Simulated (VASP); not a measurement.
# Ni2SeF2 (P4/mmm) in VASP: a series of runs, part 2 of 2

VASP 6.6.1. Earlier steps stand in the parts before.

## Step 3: Single point, PBE, collinear spin, ferromagnetic start

This run uses another cell than the first one, of 14.15 Å³/atom.

INCAR

```
PREC = Accurate
ENCUT = 600
EDIFF = 1E-6
ISMEAR = 0
SIGMA = 0.15
LREAL = False
LASPH = True
NELM = 200
ALGO = Normal
ISIF = 2
LWAVE = False
LCHARG = True
ISPIN = 2
MAGMOM = 2 2 0 0 0
LORBIT = 11
LMAXMIX = 4
GGA = PE
LELF = True
LVHAR = True
NBANDS = 32
GGA_COMPAT = False
```

KPOINTS

```
regular mesh
0
Gamma
  3 3 3
```

POSCAR

```
Ni2SeF2
1.0
    3.6896624849      0.0000000000      0.0000000000
    0.0000000000      3.6896624849      0.0000000000
    0.0000000000      0.0000000000      5.1979685183
Ni Se F
2 1 2
Direct
    0.0000000000      0.0000000000      0.0000000000
    0.5000000000      0.5000000000      0.5000000000
    0.5000000000      0.5000000000      0.0000000000
    0.0000000000      0.5000000000      0.5000000000
    0.5000000000      0.0000000000      0.5000000000
```

Potentials or basis: VASP PAW PBE potentials, release 64 (Ni, Se, F).

The run is started by

```sh
$ cat potpaw_PBE.64/Ni/POTCAR potpaw_PBE.64/Se/POTCAR potpaw_PBE.64/F/POTCAR > POTCAR
$ mpirun -np 1 vasp_std > vasp.out
```

OUTCAR:

```text
PREC = Accurate
   ENCUT = 600
   EDIFF = 1E-6
   ISMEAR = 0
   LREAL = False
   LASPH = True
   NELM = 200
   ISIF = 2
   ISPIN = 2
   LORBIT = 11
   GGA = PE

 ion  position               nearest neighbor table
   1  0.000  0.000  0.000-   3 2.61   3 2.61   3 2.61   3 2.61
   2  0.500  0.500  0.500-   4 1.84   5 1.84   5 1.84   4 1.84   3 2.60   3 2.60
   3  0.500  0.500  0.000-   2 2.60   2 2.60   1 2.61   1 2.61   1 2.61   1 2.61
   4  0.000  0.500  0.500-   2 1.84   2 1.84
   5  0.500  0.000  0.500-   2 1.84   2 1.84

  LATTYP: Found a simple tetragonal cell.
 ALAT       =     3.6896624849
 C/A-ratio  =     1.4087924138

  Lattice vectors:

 A1 = (   3.6896624849,   0.0000000000,   0.0000000000)
 A2 = (   0.0000000000,   3.6896624849,   0.0000000000)
 A3 = (   0.0000000000,   0.0000000000,   5.1979685183)

Analysis of symmetry for initial positions (statically):
=====================================================================
 Subroutine PRICEL returns:
 Original cell was already a primitive cell.

 Routine SETGRP: Setting up the symmetry group for a
 simple tetragonal supercell.

 Subroutine GETGRP returns: Found 16 space group operations
 (whereof 16 operations were pure point group operations)
 out of a pool of 16 trial point group operations.

The static configuration has the point symmetry D_4h.

Analysis of symmetry for dynamics (positions and initial velocities):
=====================================================================
 Subroutine PRICEL returns:
 Original cell was already a primitive cell.

 Routine SETGRP: Setting up the symmetry group for a
 simple tetragonal supercell.

 Subroutine GETGRP returns: Found 16 space group operations
 (whereof 16 operations were pure point group operations)
 out of a pool of 16 trial point group operations.

The dynamic configuration has the point symmetry D_4h.

[... 148 lines left out ...]
 E-fermi :   3.9349     XC(G=0): -10.4615

 val. band max:        3.9305436196   @ k =   0.0000   0.0000   0.3333
 cond. band min:       3.9444613676   @ k =   0.3333   0.0000   0.3333
 fundamental gap:      0.0139177479
 Fermi energy:         3.9349347022

 spin component 1

 k-point     1 :       0.0000    0.0000    0.0000
  band No.  band energies     occupation
      1     -19.9943      1.00000
      2     -19.2497      1.00000
      3      -9.4131      1.00000
      4      -2.3803      1.00000
      5      -2.3803      1.00000
      6      -2.0899      1.00000
[... 199 lines left out ...]
     31      17.7831      0.00000
     32      18.7309      0.00000
 Fermi energy:         3.9349347022

 spin component 2

 k-point     1 :       0.0000    0.0000    0.0000
  band No.  band energies     occupation
      1     -19.9715      1.00000
      2     -19.2217      1.00000
      3      -9.4423      1.00000
      4      -2.3548      1.00000
      5      -2.3547      1.00000
      6      -2.0718      1.00000
[... 199 lines left out ...]
     31      17.8861      0.00000
     32      18.7669      0.00000

------------------------ aborting loop because EDIFF is reached ----------------------------------------

  FORCE on cell =-STRESS in cart. coord.  units (eV):
  Direction    XX          YY          ZZ          XY          YZ          ZX
  --------------------------------------------------------------------------------------
  -------------------------------------------------------------------------------------
  Total        0.0892553      0.0892553      0.0996243      0.0000000     -0.0000000      0.0000000
  in kB        2.0208661      2.0208661      2.2556366      0.0000000     -0.0000000      0.0000000
  external PRESSURE =       2.0991230 kB  Pullay stress =       0.0000000 kB

 VOLUME and BASIS-vectors are now :
 -----------------------------------------------------------------------------
  energy-cutoff  :      600.00
  volume of cell :       70.76
      direct lattice vectors                 reciprocal lattice vectors
     3.689662485  0.000000000  0.000000000     0.271027500  0.000000000  0.000000000
     0.000000000  3.689662485  0.000000000     0.000000000  0.271027500  0.000000000
     0.000000000  0.000000000  5.197968518     0.000000000  0.000000000  0.192382850

 POSITION                                       TOTAL-FORCE (eV/Angst)
 -----------------------------------------------------------------------------------
      0.00000      0.00000      0.00000         0.000000      0.000000      0.000000
      1.84483      1.84483      2.59898         0.000000      0.000000      0.000000
      1.84483      1.84483      0.00000         0.000000      0.000000      0.000000
      0.00000      1.84483      2.59898         0.000000      0.000000      0.000000
      1.84483      0.00000      2.59898         0.000000      0.000000      0.000000
 -----------------------------------------------------------------------------------
    total drift:                                0.000000      0.000000      0.000000

  FREE ENERGIE OF THE ION-ELECTRON SYSTEM (eV)
  ---------------------------------------------------
  free  energy   TOTEN  =       -21.9839346838 eV

  energy  without entropy=      -21.9362206304  energy(sigma->0) =      -21.96007766

 total charge

# of ion       s       p       d       tot
------------------------------------------
    1        0.293   0.191   8.371   8.856
    2        0.381   0.504   8.320   9.206
    3        1.463   2.255   0.043   3.760
    4        1.737   4.359   0.000   6.096
    5        1.737   4.359   0.000   6.096
--------------------------------------------------
tot          5.610  11.669  16.734  34.014

 magnetization (x)

# of ion       s       p       d       tot
------------------------------------------
    1        0.029   0.002   0.663   0.693
    2        0.012   0.001   0.309   0.322
    3        0.004  -0.033  -0.001  -0.031
    4        0.004   0.006   0.000   0.009
    5        0.004   0.006   0.000   0.009
--------------------------------------------------
tot          0.052  -0.019   0.970   1.003
```

OSZICAR:

```text
N       E                     dE             d eps       ncg     rms          rms(c)
DAV:   1     0.386958530543E+03    0.38696E+03   -0.20136E+04   768   0.157E+03
DAV:   2     0.176151655157E+02   -0.36934E+03   -0.33979E+03   808   0.372E+02
[... 18 lines left out ...]
DAV:  21    -0.219839472165E+02   -0.98227E-04   -0.25990E-04   872   0.976E-02    0.139E-01
DAV:  22    -0.219839471243E+02    0.92134E-07   -0.17741E-04  1024   0.195E-01    0.976E-02
DAV:  23    -0.219839288545E+02    0.18270E-04   -0.65291E-05  1104   0.919E-02    0.322E-02
DAV:  24    -0.219839313551E+02   -0.25006E-05   -0.11523E-05   872   0.209E-02    0.205E-02
DAV:  25    -0.219839337020E+02   -0.23469E-05   -0.10648E-05   688   0.240E-02    0.750E-03
DAV:  26    -0.219839346838E+02   -0.98178E-06   -0.22385E-06   568   0.141E-02
   1 F= -.21983935E+02 E0= -.21960078E+02  d E =-.477141E-01  mag=     1.0348
```

stdout:

```text
POSCAR found type information on POSCAR NiSeF
 POSCAR found :  3 types and       5 ions
 scaLAPACK will be used
 LDA part: xc-table for (Slater+PW92), standard interpolation
 POSCAR, INCAR and KPOINTS ok, starting setup
 FFT: planning ... GRIDC
 FFT: planning ... GRID_SOFT
 FFT: planning ... GRID
 WAVECAR not read
 entering main loop
```

Wall time 81 s (1 thread of Intel Xeon (Emerald Rapids), shared host); peak memory 0.23 GiB.

What came out:

| Item | Value |
| --- | --- |
| Free energy | -21.9839 eV |
| Pressure | 0.2 GPa |
| Net moment | 1.03 μB per cell |
| Site moments | Ni +0.69, +0.32; Se -0.03; F +0.01 μB |
| Valence electrons inside the program's atomic spheres | Ni 8.86, 9.21; Se 3.76; F 6.10 |

Caveat: the k points lie up to 0.57 Å⁻¹ apart; semilocal functionals often make such compounds metallic where correlation or magnetic order opens a gap, which also shifts bond lengths. With open d or f shells a metallic result of PBE can be an artefact of self-interaction; +U or a hybrid may open a gap.
